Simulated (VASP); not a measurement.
# TiMnClO4 (P4/nmm) in VASP: single point with LDA

Aim: the single point of TiMnClO4 with LDA.

Program: VASP 6.6.1. These are calculated values, not measurements. Logs are shortened: lines on timing, memory, paths and dates and some standing lists are left out, and cuts for length are marked.

**1. The cell of the first run**

The structure is tetragonal, space group P4/nmm (No. 129). The conventional cell has a = 6.634 Å, b = 6.634 Å, c = 5.050 Å, α = 90.00°, β = 90.00°, γ = 90.00°. Ti (site symmetry -4m2) has 4 O at 1.75 Å within 2.3 Å. O (site symmetry m) has 1 Ti at 1.75 Å and 1 Mn at 1.95 Å within 2.3 Å. Within 2.9 Å of Cl (site symmetry 4mm) lie 2 Mn at 2.22 to 2.83 Å. Within 2.6 Å of Mn (site symmetry 4mm) lie 4 O at 1.95 Å and 1 Cl at 2.22 Å.

**2. Single point, LDA**

INCAR reads:

```
ALGO = Fast
EDIFF = 1E-6
ENCUT = 520
GGA = CA
ISIF = 2
ISMEAR = -1
LASPH = True
LCHARG = False
LREAL = False
LWAVE = False
NBANDS = 69
NELM = 100
PREC = Accurate
SIGMA = 0.1
```

KPOINTS reads:

```
k-points
0
Gamma
  5 5 7
```

POSCAR reads:

```
TiMnClO4
1.0
    6.6342306000      0.0000000000      0.0000000000
    0.0000000000      6.6342306000      0.0000000000
    0.0000000000      0.0000000000      5.0501295200
Ti O Cl Mn
2 8 2 2
Direct
    0.7500000000      0.2500000000      0.0000000000
    0.2500000000      0.7500000000      0.0000000000
    0.2500000000      0.9608000000      0.2067000000
    0.5392000000      0.2500000000      0.2067000000
    0.2500000000      0.5392000000      0.2067000000
    0.9608000000      0.2500000000      0.2067000000
    0.7500000000      0.0392000000      0.7933000000
    0.0392000000      0.7500000000      0.7933000000
    0.7500000000      0.4608000000      0.7933000000
    0.4608000000      0.7500000000      0.7933000000
    0.2500000000      0.2500000000      0.7091000000
    0.7500000000      0.7500000000      0.2909000000
    0.2500000000      0.2500000000      0.2704000000
    0.7500000000      0.7500000000      0.7296000000
```

Potentials or basis: VASP PAW LDA potentials, release 64 (Ti_sv, O, Cl, Mn_pv).

The run is started by

```
> cat potpaw_LDA.64/Ti_sv/POTCAR potpaw_LDA.64/O/POTCAR potpaw_LDA.64/Cl/POTCAR potpaw_LDA.64/Mn_pv/POTCAR > POTCAR
> mpirun -np 1 vasp_std > vasp.out
```

OUTCAR:

```text
EDIFF = 1E-6
   ENCUT = 520
   GGA = CA
   ISIF = 2
   ISMEAR = -1
   LASPH = True
   LREAL = False
   NELM = 100
   PREC = Accurate

 ion  position               nearest neighbor table
   1  0.750  0.250  0.000-   4 1.75   6 1.75   7 1.75   9 1.75
   2  0.250  0.750  0.000-   3 1.75   5 1.75   8 1.75  10 1.75
   3  0.250  0.961  0.207-   2 1.75  13 1.95
   4  0.539  0.250  0.207-   1 1.75  13 1.95
   5  0.250  0.539  0.207-   2 1.75  13 1.95
   6  0.961  0.250  0.207-   1 1.75  13 1.95
   7  0.750  0.039  0.793-   1 1.75  14 1.95
   8  0.039  0.750  0.793-   2 1.75  14 1.95
   9  0.750  0.461  0.793-   1 1.75  14 1.95
  10  0.461  0.750  0.793-   2 1.75  14 1.95
  11  0.250  0.250  0.709-  13 2.22  13 2.83
  12  0.750  0.750  0.291-  14 2.22  14 2.83
  13  0.250  0.250  0.270-   3 1.95   4 1.95   5 1.95   6 1.95  11 2.22  11 2.83
  14  0.750  0.750  0.730-   7 1.95   8 1.95   9 1.95  10 1.95  12 2.22  12 2.83

  LATTYP: Found a simple tetragonal cell.
 ALAT       =     6.6342306000
 C/A-ratio  =     0.7612230904

  Lattice vectors:

 A1 = (   6.6342306000,   0.0000000000,   0.0000000000)
 A2 = (   0.0000000000,   6.6342306000,   0.0000000000)
 A3 = (   0.0000000000,   0.0000000000,   5.0501295200)

Analysis of symmetry for initial positions (statically):
=====================================================================
 Subroutine PRICEL returns:
 Original cell was already a primitive cell.

 Routine SETGRP: Setting up the symmetry group for a
 simple tetragonal supercell.

 Subroutine GETGRP returns: Found 16 space group operations
 (whereof  4 operations were pure point group operations)
 out of a pool of 16 trial point group operations.

The static configuration has the point symmetry C_2h.
 The point group associated with its full space group is D_4h.

Analysis of symmetry for dynamics (positions and initial velocities):
=====================================================================
 Subroutine PRICEL returns:
 Original cell was already a primitive cell.

 Routine SETGRP: Setting up the symmetry group for a
 simple tetragonal supercell.

 Subroutine GETGRP returns: Found 16 space group operations
 (whereof  4 operations were pure point group operations)
 out of a pool of 16 trial point group operations.

The dynamic configuration has the point symmetry C_2h.
 The point group associated with its full space group is D_4h.

 Subroutine INISYM returns: Found 16 space group operations
 (whereof  4 operations are pure point group operations),
 and found     1 'primitive' translations

----------------------------------------------------------------------------------------

                                     Primitive cell

  volume of cell :     222.2714

  direct lattice vectors                    reciprocal lattice vectors
     6.634230600  0.000000000  0.000000000     0.150733380  0.000000000  0.000000000
     0.000000000  6.634230600  0.000000000     0.000000000  0.150733380  0.000000000
     0.000000000  0.000000000  5.050129520     0.000000000  0.000000000  0.198014723

  length of vectors
     6.634230600  6.634230600  5.050129520     0.150733380  0.150733380  0.198014723

  position of ions in fractional coordinates (direct lattice)
     0.750000000  0.250000000  0.000000000
     0.250000000  0.750000000  0.000000000
     0.250000000  0.960800000  0.206700000
     0.539200000  0.250000000  0.206700000
     0.250000000  0.539200000  0.206700000
     0.960800000  0.250000000  0.206700000
     0.750000000  0.039200000  0.793300000
     0.039200000  0.750000000  0.793300000
     0.750000000  0.460800000  0.793300000
     0.460800000  0.750000000  0.793300000
     0.250000000  0.250000000  0.709100000
     0.750000000  0.750000000  0.290900000
     0.250000000  0.250000000  0.270400000
     0.750000000  0.750000000  0.729600000

  ion indices of the primitive-cell ions
   primitive index   ion index
                 1           1
                 2           2
                 3           3
                 4           4
                 5           5
                 6           6
                 7           7
                 8           8
                 9           9
                10          10
                11          11
                12          12
                13          13
                14          14

----------------------------------------------------------------------------------------

 KPOINTS: k-points

Automatic generation of k-mesh.
 Grid dimensions read from file:
 generate k-points for:    5    5    7

 Generating k-lattice:

  Cartesian coordinates                     Fractional coordinates (reciprocal lattice)
     0.030146676  0.000000000  0.000000000     0.200000000  0.000000000  0.000000000
     0.000000000  0.030146676  0.000000000     0.000000000  0.200000000  0.000000000
     0.000000000  0.000000000  0.028287818     0.000000000  0.000000000  0.142857143

  Length of vectors
     0.030146676  0.030146676  0.028287818

  Shift w.r.t. Gamma in fractional coordinates (k-lattice)
     0.000000000  0.000000000  0.000000000

 Subroutine IBZKPT returns following result:
 ===========================================

 Found     24 irreducible k-points:

 Following reciprocal coordinates:
            Coordinates               Weight
  0.000000  0.000000  0.000000      1.000000
  0.200000  0.000000  0.000000      4.000000
  0.400000  0.000000  0.000000      4.000000
  0.200000  0.200000  0.000000      4.000000
  0.400000  0.200000  0.000000      8.000000
  0.400000  0.400000  0.000000      4.000000
[... 16 lines left out ...]
  0.400000  0.200000  0.428571     16.000000
  0.400000  0.400000  0.428571      8.000000
   k-points           NKPTS =     24   k-points in BZ     NKDIM =     24   number of bands    NBANDS=     69
   number of dos      NEDOS =    301   number of ions     NIONS =     14
   total plane-waves  NPLWV = 100000
   dimension x,y,z NGX =    50 NGY =   50 NGZ =   40
   dimension x,y,z NGXF=   100 NGYF=  100 NGZF=   80
   ions per type =               2   8   2   2
   NGX,Y,Z   is equivalent  to a cutoff of  12.53, 12.53, 13.17 a.u.
   NGXF,Y,Z  is equivalent  to a cutoff of  25.06, 25.06, 26.34 a.u.
 SYSTEM =  unknown system
   PREC   = accura    normal or accurate (medium, high low for compatibility)
   ISTART =      0    job   : 0-new  1-cont  2-samecut
   ICHARG =      2    charge: 1-file 2-atom 10-const
   ISPIN  =      1    spin polarized calculation?
   LNONCOLLINEAR =      F non collinear calculations
   LSORBIT =      F    spin-orbit coupling
   LASPH  =      T    aspherical Exc in radial PAW
   ENCUT  =  520.0 eV  38.22 Ry    6.18 a.u.  12.34 12.34  9.39*2*pi/ulx,y,z
   NELM   =    100;   NELMIN=  2; NELMDL= -5     # of ELM steps
   EDIFF  = 0.1E-05   stopping-criterion for ELM
   LREAL  =      F    real-space projection
   EDIFFG = 0.1E-04   stopping-criterion for IOM
   NSW    =      0    number of steps for IOM
   IBRION =     -1    ionic relax: 0-MD 1-quasi-New 2-CG
   NFREE  =      0    steps in history (QN), initial steepest desc. (CG)
   ISIF   =      2    stress and relaxation
   ISYM   =      2    0-nonsym 1-usesym 2-fastsym
   POTIM  = 0.5000    time-step for ionic-motion
   TEBEG  =    0.0;   TEEND  =   0.0 temperature during run
   PSTRESS=    0.0 pullay stress
   NELECT =     112.0000    total number of electrons
   NUPDOWN=      -1.0000    fix difference up-down
   EMIN   =  10.00;   EMAX   =-10.00  energy-range for DOS
   EFERMI =   0.00;   METHOD = LEGACY
   ISMEAR =    -1;   SIGMA  =   0.10  broadening in eV -4-tet -1-fermi 0-gaus
   EFERMI_NEDOS =   21; number of points for ismear=-14 and -15
   IALGO  =     68    algorithm
   IMIX   =      4    mixing-type and parameters
     AMIX     =   0.40;   BMIX     =  1.00
     AMIX_MAG =   1.60;   BMIX_MAG =  1.00
  volume/ion in A,a.u.               =      15.88       107.14
  Fermi-wavevector in a.u.,A,eV,Ry     =   1.302726  2.461794 23.090367  1.697094
  Thomas-Fermi vector in A             =   2.433775
   LORBIT       =      0    0 simple, 1 ext, 2 COOP (PROOUT), +10 PAW based schemes
   GGA     = CA    functional components
   LHFCALC =     F    Hartree Fock is set to
   AEXX    =    0.0000 exact exchange contribution
   IVDW    =     0    specifies the selected vdW correction
   LEPSILON=     F    determine dielectric tensor
   LRPA    =     F    only Hartree local field effects (RPA)
 non-spin polarized calculation
 RMM-DIIS sequential band-by-band and
  energy-cutoff  :      520.00
  volume of cell :      222.27
 maximum number of plane-waves:      6043
 NGX is ok and might be reduce to    50
   NGX = 25   NGY = 25   NGZ = 19

 number of electron     111.9999969 magnetization

 Free energy of the ion-electron system (eV)
  ---------------------------------------------------
  ext. energy  EPLUGINS =         0.00000000
  ---------------------------------------------------
  free energy    TOTEN  =      -107.79082465 eV

  energy without entropy =     -107.29771018  energy(sigma->0) =     -107.54426741

 E-fermi :   0.5665     XC(G=0):  -9.7785

 val. band max:        0.5649403396   @ k =   0.4000   0.0000   0.4286
 cond. band min:       0.5688977706   @ k =   0.4000   0.2000   0.2857
 fundamental gap:      0.0039574310
 Fermi energy:         0.5664531612

 k-point     1 :       0.0000    0.0000    0.0000
  band No.  band energies     occupation
      1     -54.1696      2.00000
      2     -54.1695      2.00000
      3     -48.1156      2.00000
      4     -48.1156      2.00000
      5     -48.1156      2.00000
      6     -48.1156      2.00000
[... 60 lines left out ...]
     67       5.6617      0.00000
     68       5.8116      0.00000

 k-point     2 :       0.2000    0.0000    0.0000
  band No.  band energies     occupation
      1     -54.1696      2.00000
      2     -54.1695      2.00000
      3     -48.1156      2.00000
      4     -48.1156      2.00000
      5     -48.1156      2.00000
      6     -48.1156      2.00000
[... 60 lines left out ...]
     67       5.6217      0.00000
     68       5.6954      0.00000

 k-point     3 :       0.4000    0.0000    0.0000
  band No.  band energies     occupation
      1     -54.1695      2.00000
      2     -54.1695      2.00000
      3     -48.1156      2.00000
      4     -48.1156      2.00000
      5     -48.1156      2.00000
      6     -48.1156      2.00000
[... 1480 lines left out ...]
     67       5.5653      0.00000
     68       5.6651      0.00000

 k-point    24 :       0.4000    0.4000    0.4286
  band No.  band energies     occupation
      1     -54.1695      2.00000
      2     -54.1695      2.00000
      3     -48.1156      2.00000
      4     -48.1156      2.00000
      5     -48.1156      2.00000
      6     -48.1156      2.00000
[... 60 lines left out ...]
     67       5.6325      0.00000
     68       5.6860      0.00000
 [bands above 68 left out]

------------------------ aborting loop because EDIFF is reached ----------------------------------------

  FORCE on cell =-STRESS in cart. coord.  units (eV):
  Direction    XX          YY          ZZ          XY          YZ          ZX
  --------------------------------------------------------------------------------------
  -------------------------------------------------------------------------------------
  Total      -18.0987441    -18.0987441     -1.8321046      0.0000000     -0.0000000      0.0000000
  in kB     -130.4594003   -130.4594003    -13.2061800      0.0000000     -0.0000000      0.0000000
  external PRESSURE =     -91.3749936 kB  Pullay stress =       0.0000000 kB

 VOLUME and BASIS-vectors are now :
 -----------------------------------------------------------------------------
  energy-cutoff  :      520.00
  volume of cell :      222.27
      direct lattice vectors                 reciprocal lattice vectors
     6.634230600  0.000000000  0.000000000     0.150733380  0.000000000  0.000000000
     0.000000000  6.634230600  0.000000000     0.000000000  0.150733380  0.000000000
     0.000000000  0.000000000  5.050129520     0.000000000  0.000000000  0.198014723

 POSITION                                       TOTAL-FORCE (eV/Angst)
 -----------------------------------------------------------------------------------
      4.97567      1.65856      0.00000        -0.000000     -0.000000      0.000000
      1.65856      4.97567      0.00000         0.000000     -0.000000      0.000000
      1.65856      6.37417      1.04386        -0.000000      4.479110      1.505881
      3.57718      1.65856      1.04386        -4.479110     -0.000000      1.505881
      1.65856      3.57718      1.04386         0.000000     -4.479110      1.505881
      6.37417      1.65856      1.04386         4.479110     -0.000000      1.505881
      4.97567      0.26006      4.00627         0.000000     -4.479110     -1.505881
      0.26006      4.97567      4.00627        -4.479110      0.000000     -1.505881
      4.97567      3.05705      4.00627        -0.000000      4.479110     -1.505881
      3.05705      4.97567      4.00627         4.479110      0.000000     -1.505881
      1.65856      1.65856      3.58105         0.000000     -0.000000     -1.436456
      4.97567      4.97567      1.46908        -0.000000     -0.000000      1.436456
      1.65856      1.65856      1.36556        -0.000000     -0.000000     -0.601177
      4.97567      4.97567      3.68457         0.000000     -0.000000      0.601177
 -----------------------------------------------------------------------------------
    total drift:                                0.000000     -0.000000     -0.000000

  FREE ENERGIE OF THE ION-ELECTRON SYSTEM (eV)
  ---------------------------------------------------
  free  energy   TOTEN  =      -107.7908246457 eV

  energy  without entropy=     -107.2977101773  energy(sigma->0) =     -107.54426741
```

It took 11 min on 1 thread of Intel Xeon Platinum 8488C (Sapphire Rapids), shared host; peak memory 0.44 GiB.

Results:

```
Free energy            : -107.7908 eV
Pressure               : -9.1 GPa
Largest force          : 4.725 eV/Å
Band gap on the k mesh : zero (bands 56 and 57 overlap by 0.47 eV)
```

Forces on the atoms (eV/Å):
```
Ti   0.000  0.000  0.000
Ti   0.000  0.000  0.000
O    0.000  4.479  1.506
O   -4.479  0.000  1.506
O    0.000 -4.479  1.506
O    4.479  0.000  1.506
O    0.000 -4.479 -1.506
O   -4.479  0.000 -1.506
O    0.000  4.479 -1.506
O    4.479  0.000 -1.506
Cl   0.000  0.000 -1.436
Cl   0.000  0.000  1.436
Mn   0.000  0.000 -0.601
Mn   0.000  0.000  0.601
```

Caveat: the cell stands under tension; the run has no spin polarisation; semilocal functionals often make such compounds metallic where correlation or magnetic order opens a gap, which also shifts bond lengths; forces of over 1 eV/Å act on the atoms, so gaps and moduli don't describe the material at rest. With open d or f shells a metallic result of LDA can be an artefact of self-interaction; +U or a hybrid may open a gap.
